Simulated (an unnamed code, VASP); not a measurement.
# Two plane-wave programs on Ti3NO2

```
CELL_PARAMETERS angstrom
4.94885 0.00000 0.00000
-2.47442 4.28583 0.00000
0.00000 0.00000 2.76887
ATOMIC_POSITIONS crystal
Ti 0.00000 0.67359 0.00000
Ti 0.67359 0.00000 0.00000
Ti 0.32641 0.32641 0.00000
N 0.00000 0.00000 0.50000
O 0.66667 0.33333 0.50000
O 0.33333 0.66667 0.50000
```

Alike in both runs: functional PBE; k mesh 6 × 6 × 6; occupations gaussian, width 0.1 eV; collinear spin.

The unnamed code relaxed the structure, and its values are those at the end. VASP's run is a single point on that final structure, the one shown.

|  | VASP | unnamed code |
| --- | --- | --- |
| version | VASP 6.6.1 | unnamed code |
| potentials or method | VASP PAW PBE potentials, release 64 (Ti_sv, N, O) | scalar-relativistic, plane waves, PAW |
| plane-wave cutoff (eV) | 600 | 420 |
| valence electrons in the cell | 53 | 53 |

```tsv
	VASP	unnamed code	unnamed code less VASP
gap on the k mesh at the Fermi level (eV)	none	none	-
pressure (GPa)	0.4	0.0	-0.36
rms of the force components (eV/Å)	0.004	0.003	-0.0008
net moment per atom (μB)	0.00	0.00	-0.001
```

A gap of «none» marks a metal or a gap that the smearing closes. With one functional, cell and mesh, what is left measures potentials, basis and numerics. The unnamed code's warnings: seeded moment not kept.

The k mesh is coarse, so the values compare programs but aren't converged.

Time and hardware:

- unnamed code: 84 s of wall time on 1 thread of an Intel Xeon 6975P-C (Granite Rapids), started by `dft run input.yaml --threads 1 --pin off --max-ram 2560MiB --backend cpu --events-out ev --progress --plain --runs-dir out`.

Each run was timed once on a host shared with other jobs, which can slow it. The unnamed code's time covers its whole relaxation, of 9 steps. The unnamed code was a development build. These times show the scale of the cost.
